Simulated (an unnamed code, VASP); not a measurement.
## MgB3 in VASP and in the unnamed code

```xyz
4
Lattice="3.6758 0.0000 0.0000 -1.8379 3.1833 0.0000 0.0000 0.0000 4.7298" Properties=species:S:1:pos:R:3 pbc="T T T"
Mg    0.0000    0.0000    0.0000
B     0.0000    0.0000    2.3649
B     0.0000    2.1222    0.0000
B     1.8379    1.0611    0.0000
```

Alike in both runs: functional PBE; k mesh 12 × 12 × 10; occupations gaussian, width 0.1 eV; no spin polarisation.

The unnamed code relaxed the structure, and its values are those at the end. VASP's run is a single point on that final structure, the one shown.

|  | VASP | unnamed code |
| --- | --- | --- |
| version | VASP 6.6.1 | unnamed code |
| potentials or method | VASP PAW PBE potentials, release 64 (Mg_sv, B) | scalar-relativistic, plane waves, PAW |
| plane-wave cutoff (eV) | 840 | 420 |
| valence electrons in the cell | 19 | 19 |

|  | VASP | unnamed code | unnamed code less VASP |
| --- | --- | --- | --- |
| gap on the k mesh at the Fermi level (eV) | none | none | - |
| pressure (GPa) | 0.0 | 0.0 | 0.00 |

A gap of «none» marks a metal or a gap that the smearing closes. With one functional, cell and mesh, what is left measures potentials, basis and numerics.

How long it took:

|  | VASP | unnamed code |
| --- | --- | --- |
| wall time | not given | 9.9 s |
| run on | 1 core | 1 thread |
| processor | AMD EPYC 7R43 (Zen 3) | Intel Xeon 6975P-C (Granite Rapids) |
| launch command | `mpirun -np 1 vasp_std > vasp.out` | `dft run input.yaml --threads 1 --pin off --max-ram 2560MiB --backend cpu --events-out ev --progress --plain --runs-dir out` |

Each time is that of a single run on a host shared with other jobs, which can slow it. The unnamed code's time covers its whole relaxation, of 4 steps. The unnamed code was a development build.
